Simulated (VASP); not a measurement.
# Bi (Im-3m) in VASP: a series of runs

The runs below take Bi through single point, relaxation of cell and atoms, with PBEsol.

Program: VASP 6.6.1. These are calculated values, not measurements. Logs are shortened: lines on timing, memory, paths and dates and some standing lists are left out, and cuts for length are marked.

### Step 1. The cell of the first run

Symmetry: Im-3m, No. 229, cubic system. Conventional cell: a = 3.874 Å, b = 3.874 Å, c = 3.874 Å, α = 90.00°, β = 90.00°, γ = 90.00°. Within 4.4 Å of Bi (site symmetry m-3m) lie 14 Bi at 3.35 to 3.87 Å.

This isn't the form of Bi at room conditions, which is rhombohedral.

### Step 2. Single point, PBEsol (29.07 Å³/atom)

INCAR

```
PREC = Accurate ; ENCUT = 500
EDIFF = 1E-6 ; ISMEAR = 0
SIGMA = 0.1 ; LREAL = False
LASPH = True ; NELM = 120
ALGO = Normal ; ISIF = 2
LWAVE = False ; LCHARG = False
GGA = PS ; NBANDS = 14
GGA_COMPAT = False
```

KPOINTS

```
regular mesh
0
Gamma
  16 16 16
```

POSCAR

```
Bi
1.0
   -1.9369161540      1.9369161540      1.9369161540
    1.9369161540     -1.9369161540      1.9369161540
    1.9369161540      1.9369161540     -1.9369161540
Bi
1
Direct
    0.0000000000      0.0000000000      0.0000000000
```

Potentials or basis: VASP PAW PBE potentials, release 64 (Bi_d).

Launch:

```sh
$ cat potpaw_PBE.64/Bi_d/POTCAR > POTCAR
$ mpirun -np 1 vasp_std > vasp.out
```

OUTCAR:

```text
PREC = Accurate
   ENCUT = 500
   EDIFF = 1E-6
   ISMEAR = 0
   LREAL = False
   LASPH = True
   NELM = 120
   ISIF = 2
   GGA = PS

 ion  position               nearest neighbor table
   1  0.000  0.000  0.000-

  LATTYP: Found a body centered cubic cell.
 ALAT       =     3.8738323080

  Lattice vectors:

 A1 = (  -1.9369161540,   1.9369161540,   1.9369161540)
 A2 = (   1.9369161540,  -1.9369161540,   1.9369161540)
 A3 = (   1.9369161540,   1.9369161540,  -1.9369161540)

Analysis of symmetry for initial positions (statically):
=====================================================================
 Subroutine PRICEL returns:
 Original cell was already a primitive cell.

 Routine SETGRP: Setting up the symmetry group for a
 body centered cubic supercell.

 Subroutine GETGRP returns: Found 48 space group operations
 (whereof 48 operations were pure point group operations)
 out of a pool of 48 trial point group operations.

The static configuration has the point symmetry O_h .

Analysis of symmetry for dynamics (positions and initial velocities):
=====================================================================
 Subroutine PRICEL returns:
 Original cell was already a primitive cell.

 Routine SETGRP: Setting up the symmetry group for a
 body centered cubic supercell.

 Subroutine GETGRP returns: Found 48 space group operations
 (whereof 48 operations were pure point group operations)
 out of a pool of 48 trial point group operations.

The dynamic configuration has the point symmetry O_h .

 Subroutine INISYM returns: Found 48 space group operations
 (whereof 48 operations are pure point group operations),
 and found     1 'primitive' translations

----------------------------------------------------------------------------------------

                                     Primitive cell

  volume of cell :      29.0665

  direct lattice vectors                    reciprocal lattice vectors
    -1.936916154  1.936916154  1.936916154     0.000000000  0.258142305  0.258142305
     1.936916154 -1.936916154  1.936916154     0.258142305  0.000000000  0.258142305
     1.936916154  1.936916154 -1.936916154     0.258142305  0.258142305  0.000000000

  length of vectors
     3.354837189  3.354837189  3.354837189     0.365068348  0.365068348  0.365068348

  position of ions in fractional coordinates (direct lattice)
     0.000000000  0.000000000  0.000000000

  ion indices of the primitive-cell ions
   primitive index   ion index
                 1           1

----------------------------------------------------------------------------------------

 KPOINTS: regular mesh

Automatic generation of k-mesh.
 Grid dimensions read from file:
 generate k-points for:   16   16   16

 Generating k-lattice:

  Cartesian coordinates                     Fractional coordinates (reciprocal lattice)
     0.000000000  0.016133894  0.016133894     0.062500000  0.000000000  0.000000000
     0.016133894  0.000000000  0.016133894     0.000000000  0.062500000  0.000000000
     0.016133894  0.016133894  0.000000000     0.000000000  0.000000000  0.062500000

  Length of vectors
     0.022816772  0.022816772  0.022816772

  Shift w.r.t. Gamma in fractional coordinates (k-lattice)
     0.000000000  0.000000000  0.000000000

 Subroutine IBZKPT returns following result:
 ===========================================

 Found    145 irreducible k-points:

 Following reciprocal coordinates:
            Coordinates               Weight
  0.000000  0.000000  0.000000      1.000000
  0.062500  0.000000  0.000000     12.000000
  0.125000  0.000000  0.000000     12.000000
  0.187500  0.000000  0.000000     12.000000
  0.250000  0.000000  0.000000     12.000000
  0.312500  0.000000  0.000000     12.000000
[... 16 lines left out ...]
  0.187500  0.187500  0.000000     24.000000
  0.250000  0.187500  0.000000     48.000000
 [... further k-points ...]
   k-points           NKPTS =    145   k-points in BZ     NKDIM =    145   number of bands    NBANDS=     14
   number of dos      NEDOS =    301   number of ions     NIONS =      1
   total plane-waves  NPLWV =  13824
   dimension x,y,z NGX =    24 NGY =   24 NGZ =   24
   dimension x,y,z NGXF=    48 NGYF=   48 NGZF=   48
   ions per type =               1
   NGX,Y,Z   is equivalent  to a cutoff of  11.89, 11.89, 11.89 a.u.
   NGXF,Y,Z  is equivalent  to a cutoff of  23.79, 23.79, 23.79 a.u.
 SYSTEM =  unknown system
   PREC   = accura    normal or accurate (medium, high low for compatibility)
   ISTART =      0    job   : 0-new  1-cont  2-samecut
   ICHARG =      2    charge: 1-file 2-atom 10-const
   ISPIN  =      1    spin polarized calculation?
   LNONCOLLINEAR =      F non collinear calculations
   LSORBIT =      F    spin-orbit coupling
   LASPH  =      T    aspherical Exc in radial PAW
   ENCUT  =  500.0 eV  36.75 Ry    6.06 a.u.   6.12  6.12  6.12*2*pi/ulx,y,z
   NELM   =    120;   NELMIN=  2; NELMDL= -5     # of ELM steps
   EDIFF  = 0.1E-05   stopping-criterion for ELM
   LREAL  =      F    real-space projection
   EDIFFG = 0.1E-04   stopping-criterion for IOM
   NSW    =      0    number of steps for IOM
   IBRION =     -1    ionic relax: 0-MD 1-quasi-New 2-CG
   NFREE  =      0    steps in history (QN), initial steepest desc. (CG)
   ISIF   =      2    stress and relaxation
   ISYM   =      2    0-nonsym 1-usesym 2-fastsym
   POTIM  = 0.5000    time-step for ionic-motion
   TEBEG  =    0.0;   TEEND  =   0.0 temperature during run
   PSTRESS=    0.0 pullay stress
   NELECT =      15.0000    total number of electrons
   NUPDOWN=      -1.0000    fix difference up-down
   EMIN   =  10.00;   EMAX   =-10.00  energy-range for DOS
   EFERMI =   0.00;   METHOD = LEGACY
   ISMEAR =     0;   SIGMA  =   0.10  broadening in eV -4-tet -1-fermi 0-gaus
   EFERMI_NEDOS =   21; number of points for ismear=-14 and -15
   IALGO  =     38    algorithm
   IMIX   =      4    mixing-type and parameters
     AMIX     =   0.40;   BMIX     =  1.00
     AMIX_MAG =   1.60;   BMIX_MAG =  1.00
  volume/ion in A,a.u.               =      29.07       196.15
  Fermi-wavevector in a.u.,A,eV,Ry     =   1.313130  2.481456 23.460672  1.724311
  Thomas-Fermi vector in A             =   2.443474
   LORBIT       =      0    0 simple, 1 ext, 2 COOP (PROOUT), +10 PAW based schemes
   GGA     = PS    functional components
   LHFCALC =     F    Hartree Fock is set to
   AEXX    =    0.0000 exact exchange contribution
   IVDW    =     0    specifies the selected vdW correction
   LEPSILON=     F    determine dielectric tensor
   LRPA    =     F    only Hartree local field effects (RPA)
 non-spin polarized calculation
 Gauss-broadening in eV      SIGMA  =   0.10
  energy-cutoff  :      500.00
  volume of cell :       29.07
 maximum number of plane-waves:       749
   NGX = 13   NGY = 13   NGZ = 13

 number of electron      15.0000001 magnetization

 Free energy of the ion-electron system (eV)
  ---------------------------------------------------
  ext. energy  EPLUGINS =         0.00000000
  ---------------------------------------------------
  free energy    TOTEN  =        -4.21445128 eV

  energy without entropy =       -4.21142013  energy(sigma->0) =       -4.21293570

 E-fermi :   8.6068     XC(G=0): -10.7692

 val. band max:        8.5800126736   @ k =  -0.1875   0.2500   0.1250
 cond. band min:       8.6116414731   @ k =   0.3125   0.1250   0.0625
 fundamental gap:      0.0316287995
 Fermi energy:         8.6067986397

 k-point     1 :       0.0000    0.0000    0.0000
  band No.  band energies     occupation
      1     -14.3887      2.00000
      2     -14.3887      2.00000
      3     -14.3887      2.00000
      4     -14.2264      2.00000
      5     -14.2264      2.00000
      6      -5.4053      2.00000
      7      14.2493      0.00000
      8      14.2493      0.00000
      9      14.2493      0.00000
     10      18.6431      0.00000
     11      19.1103      0.00000
     12      19.1103      0.00000
     13      19.1103      0.00000
     14      20.7665      0.00000

 k-point     2 :       0.0625    0.0000    0.0000
  band No.  band energies     occupation
      1     -14.3908      2.00000
      2     -14.3856      2.00000
      3     -14.3789      2.00000
      4     -14.2287      2.00000
      5     -14.2268      2.00000
      6      -5.3278      2.00000
      7      13.4037      0.00000
      8      13.9945      0.00000
      9      14.1692      0.00000
     10      18.3785      0.00000
     11      18.7692      0.00000
     12      18.9975      0.00000
     13      19.2830      0.00000
     14      21.1089      0.00000

 k-point     3 :       0.1250    0.0000    0.0000
  band No.  band energies     occupation
      1     -14.3964      2.00000
      2     -14.3770      2.00000
      3     -14.3508      2.00000
      4     -14.2349      2.00000
      5     -14.2277      2.00000
      6      -5.0963      2.00000
      7      11.6802      0.00000
      8      13.3695      0.00000
      9      13.9359      0.00000
     10      17.3895      0.00000
     11      18.1857      0.00000
     12      18.8813      0.00000
     13      20.2437      0.00000
     14      21.9702      0.00000
[... 324 lines left out ...]
 k-point    23 :       0.1875    0.1875    0.0000
  band No.  band energies     occupation
      1     -14.4032      2.00000
      2     -14.3514      2.00000
      3     -14.2546      2.00000
      4     -14.2394      2.00000
      5     -14.2088      2.00000
      6      -3.4143      2.00000
      7       6.6079      2.00000
      8       9.3942      0.00000
      9      12.0740      0.00000
     10      17.0160      0.00000
     11      17.8330      0.00000
     12      20.4702      0.00000
     13      21.8061      0.00000
     14      23.3820      0.00000

 k-point    24 :       0.2500    0.1875    0.0000
  band No.  band energies     occupation
      1     -14.4062      2.00000
      2     -14.3404      2.00000
      3     -14.2518      2.00000
      4     -14.2429      2.00000
      5     -14.1835      2.00000
      6      -2.7774      2.00000
      7       5.4876      2.00000
      8       8.4516      1.97180
      9      11.7098      0.00000
     10      16.8719      0.00000
     11      18.2665      0.00000
     12      20.6308      0.00000
     13      22.9185      0.00000
     14      23.1301      0.00000

 [... further k-points ...]

------------------------ aborting loop because EDIFF is reached ----------------------------------------

  FORCE on cell =-STRESS in cart. coord.  units (eV):
  Direction    XX          YY          ZZ          XY          YZ          ZX
  --------------------------------------------------------------------------------------
  -------------------------------------------------------------------------------------
  Total        0.3354241      0.3354241      0.3354241     -0.0000000      0.0000000      0.0000000
  in kB       18.4889578     18.4889578     18.4889578     -0.0000000      0.0000000      0.0000000
  external PRESSURE =      18.4889578 kB  Pullay stress =       0.0000000 kB

 VOLUME and BASIS-vectors are now :
 -----------------------------------------------------------------------------
  energy-cutoff  :      500.00
  volume of cell :       29.07
      direct lattice vectors                 reciprocal lattice vectors
    -1.936916154  1.936916154  1.936916154     0.000000000  0.258142305  0.258142305
     1.936916154 -1.936916154  1.936916154     0.258142305  0.000000000  0.258142305
     1.936916154  1.936916154 -1.936916154     0.258142305  0.258142305  0.000000000

 POSITION                                       TOTAL-FORCE (eV/Angst)
 -----------------------------------------------------------------------------------
      0.00000      0.00000      0.00000        -0.000000      0.000000     -0.000000
 -----------------------------------------------------------------------------------
    total drift:                               -0.000000      0.000000      0.000000

  FREE ENERGIE OF THE ION-ELECTRON SYSTEM (eV)
  ---------------------------------------------------
  free  energy   TOTEN  =        -4.2144512808 eV

  energy  without entropy=       -4.2114201285  energy(sigma->0) =       -4.21293570
```

Wall time 31 s (1 thread of Intel Xeon (Emerald Rapids), shared host); peak memory 0.17 GiB.

What came out:

- Free energy: -4.2145 eV
- Pressure: 1.8 GPa
- Band gap on the k mesh: zero (an odd number of electrons rules out a gap without spin polarisation)

Levels at points of the mesh, in eV from the Fermi level:
```
           k point  band 3  band 4  band 5  band 6  band 7  band 8  band 9  band 10  band 11  band 12
(0.00, 0.00, 0.00)  -23.00  -22.83  -22.83  -14.01    5.64    5.64    5.64    10.04    10.50    10.50
(0.50, 0.00, 0.00)  -22.84  -22.84  -22.73  -10.56   -5.48    1.72    3.65     6.23     7.77    12.82
(0.50, 0.50, 0.50)  -22.75  -22.75  -22.75   -8.13   -1.95   -1.95   -1.95     3.47     3.47    15.59
```

Caveat: the PAW data sets were made with another functional, which shifts forces and pressure a little; spin-orbit coupling is left out, which moves the levels of the heavy elements.

### Step 3. Single point, PBEsol (28.17 Å³/atom)

This run uses another cell than the first one, of 28.17 Å³/atom.

INCAR

```
ALGO = Normal
EDIFF = 1E-6
ENCUT = 500
GGA = PS
GGA_COMPAT = False
ISIF = 2
ISMEAR = 0
LASPH = True
LCHARG = False
LREAL = False
LWAVE = False
NBANDS = 14
NELM = 120
PREC = Accurate
SIGMA = 0.1
```

KPOINTS

```
k-points
0
Gamma
  16 16 16
```

POSCAR

```
Bi
1.0
   -1.9167384767      1.9167384767      1.9167384767
    1.9167384767     -1.9167384767      1.9167384767
    1.9167384767      1.9167384767     -1.9167384767
Bi
1
Direct
    0.0000000000      0.0000000000      0.0000000000
```

Potentials or basis: VASP PAW PBE potentials, release 64 (Bi_d).

Launch:

```sh
$ cat potpaw_PBE.64/Bi_d/POTCAR > POTCAR
$ mpirun -np 1 vasp_std > vasp.out
```

Run time: 22 s. Hardware: 1 thread of Intel Xeon 8481C, shared host; peak memory 0.17 GiB.

Results (log left out):

| Quantity | Value |
| --- | --- |
| Free energy | -4.1972 eV |
| Pressure | 4.2 GPa |
| Band gap on the k mesh | zero (an odd number of electrons rules out a gap without spin polarisation) |

Levels at points of the mesh, in eV from the Fermi level:
```tsv
k point	band 3	band 4	band 5	band 6	band 7	band 8	band 9	band 10	band 11	band 12
(0.00, 0.00, 0.00)	-23.03	-22.85	-22.85	-14.25	5.89	5.89	5.89	10.49	10.50	10.50
(0.50, 0.00, 0.00)	-22.86	-22.86	-22.73	-10.61	-5.68	1.79	3.74	6.36	7.86	13.02
(0.50, 0.50, 0.50)	-22.76	-22.76	-22.76	-8.02	-2.02	-2.02	-2.02	3.45	3.45	15.68
```

Caveat: the cell stands under pressure; the PAW data sets were made with another functional, which shifts forces and pressure a little; spin-orbit coupling is left out, which moves the levels of the heavy elements.

### Step 4. Single point, PBEsol (27.27 Å³/atom)

This run uses another cell than the first one, of 27.27 Å³/atom.

INCAR

```
SYSTEM = Bi
PREC = Accurate ; ENCUT = 500
EDIFF = 1E-6 ; ISMEAR = 0
SIGMA = 0.1 ; LREAL = .False.
LASPH = .True. ; NELM = 120
ALGO = Normal ; ISIF = 2
LWAVE = .False. ; LCHARG = .True.
GGA = PS ; LELF = .True.
LVHAR = .True. ; NBANDS = 14
GGA_COMPAT = .False.
```

KPOINTS

```
Automatic mesh
0
Gamma
  16 16 16
  0 0 0
```

POSCAR

```
Bi
1.0
   -1.8961267881      1.8961267881      1.8961267881
    1.8961267881     -1.8961267881      1.8961267881
    1.8961267881      1.8961267881     -1.8961267881
Bi
1
Direct
    0.0000000000      0.0000000000      0.0000000000
```

Launch:

```sh
$ cat potpaw_PBE.64/Bi_d/POTCAR > POTCAR
$ mpirun -np 1 vasp_std > vasp.out
```

Wall time 22 s (1 thread of Intel Xeon (Emerald Rapids), shared host); peak memory 0.17 GiB.

The run converged. Its results:

```
Free energy            : -4.1655 eV
Pressure               : 7.0 GPa
Band gap on the k mesh : zero (an odd number of electrons rules out a gap without spin polarisation)
```

Levels at points of the mesh, in eV from the Fermi level:
```csv
k point,band 5,band 6,band 7,band 8,band 9,band 10,band 11,band 12
"(0.00, 0.00, 0.00)",-22.86,-14.51,6.17,6.17,6.17,10.51,10.51,10.51
"(0.50, 0.00, 0.00)",-22.73,-10.65,-5.88,1.86,3.82,6.51,7.97,13.25
"(0.50, 0.50, 0.50)",-22.76,-7.89,-2.10,-2.10,-2.10,3.43,3.43,15.77
```

Caveat: the cell stands under pressure; the PAW data sets were made with another functional, which shifts forces and pressure a little; spin-orbit coupling is left out, which moves the levels of the heavy elements.

### Step 5. Relaxation of cell and atoms, PBEsol

This run uses another cell than the first one, of 30.31 Å³/atom.

INCAR

```
SYSTEM = Bi
PREC = Accurate
ENCUT = 500
EDIFF = 1E-7
ISMEAR = 0
SIGMA = 0.1
LREAL = .False.
LASPH = .True.
NELM = 120
ALGO = Normal
ISIF = 3
LWAVE = .False.
LCHARG = .False.
GGA = PS
IBRION = 2
NSW = 50
EDIFFG = -0.003
GGA_COMPAT = .False.
NELMIN = 4
```

KPOINTS

```
regular mesh
0
Gamma
  16 16 16
  0 0 0
```

POSCAR

```
Bi
1.0
   -1.9641976722      1.9641976722      1.9641976722
    1.9641976722     -1.9641976722      1.9641976722
    1.9641976722      1.9641976722     -1.9641976722
Bi
1
Direct
    0.0000000000      0.0000000000      0.0000000000
```

Launch:

```sh
$ cat potpaw_PBE.64/Bi_d/POTCAR > POTCAR
$ mpirun -np 1 vasp_std > vasp.out
```

It used 150 s of CPU time on 1 thread of Intel Xeon 8481C, with other jobs on the host.

Results (log left out):

```
Free energy                           : -4.2199 eV
Relaxed volume                        : 29.92 Å³/atom
Relaxed cell                          : a = 3.387 Å, b = 3.387 Å, c = 3.387 Å, α = 109.47°, β = 109.47°, γ = 109.47°
Space group after relaxing (to 0.1 Å) : Im-3m (No. 229)
Energy gained by relaxing             : 0.9 meV/atom
Ionic steps                           : 3
Pressure after relaxing               : 0.0 GPa
Band gap on the k mesh                : zero (an odd number of electrons rules out a gap without spin polarisation)
```

Step by step:
| step | energy change (eV) | largest force (eV/Å) | pressure (GPa) | volume (Å³) |
| --- | --- | --- | --- | --- |
| 1 | 0.0000 | 0.0000 | -0.74 | 30.31 |
| 2 | -0.0006 | 0.0000 | 0.43 | 29.70 |
| 3 | -0.0009 | 0.0000 | 0.00 | 29.92 |

Final structure:
```
Bi
1.0
    -1.95575    1.95575    1.95575
     1.95575   -1.95575    1.95575
     1.95575    1.95575   -1.95575
Bi
1
Direct
  0.00000 0.00000 0.00000
```

Levels at points of the mesh, in eV from the Fermi level:
```csv
k point,band 3,band 4,band 5,band 6,band 7,band 8,band 9,band 10,band 11
"(0.00, 0.00, 0.00)",-22.97,-22.82,-22.82,-13.79,5.42,5.42,5.42,9.64,10.50
"(0.50, 0.00, 0.00)",-22.83,-22.83,-22.72,-10.52,-5.30,1.67,3.58,6.12,7.69
"(0.50, 0.50, 0.50)",-22.75,-22.75,-22.75,-8.23,-1.88,-1.88,-1.88,3.50,3.50
```

Caveat: the PAW data sets were made with another functional, which shifts forces and pressure a little; spin-orbit coupling is left out, which moves the levels of the heavy elements.

### Step 6. The runs side by side

| task | cell | gap on the mesh (eV) | pressure (GPa) |
| --- | --- | --- | --- |
| single point | a = 3.355 Å, angles 109.5°, 1 atom | none | 1.8 |
| single point | a = 3.320 Å, angles 109.5°, 1 atom | none | 4.2 |
| single point | a = 3.284 Å, angles 109.5°, 1 atom | none | 7.0 |
| relaxation of cell and atoms | relaxed from a = 3.402 Å, angles 109.5°, 1 atom | none | 0.0 |

Alike in all rows: level PBEsol; potentials or basis VASP PAW PBE potentials, release 64 (Bi_d); no spin polarisation; k mesh 16 × 16 × 16; cutoff (eV) 500; smearing gaussian 0.1 eV.

Caveats: the PAW data sets were made with another functional, which shifts forces and pressure a little; spin-orbit coupling is left out, which moves the levels of the heavy elements; the cell stands under pressure (at least some runs).

Absolute energies hang on the potentials; compare differences alone.

The gap in the log of VASP goes by the Fermi energy; the results here count the filled bands.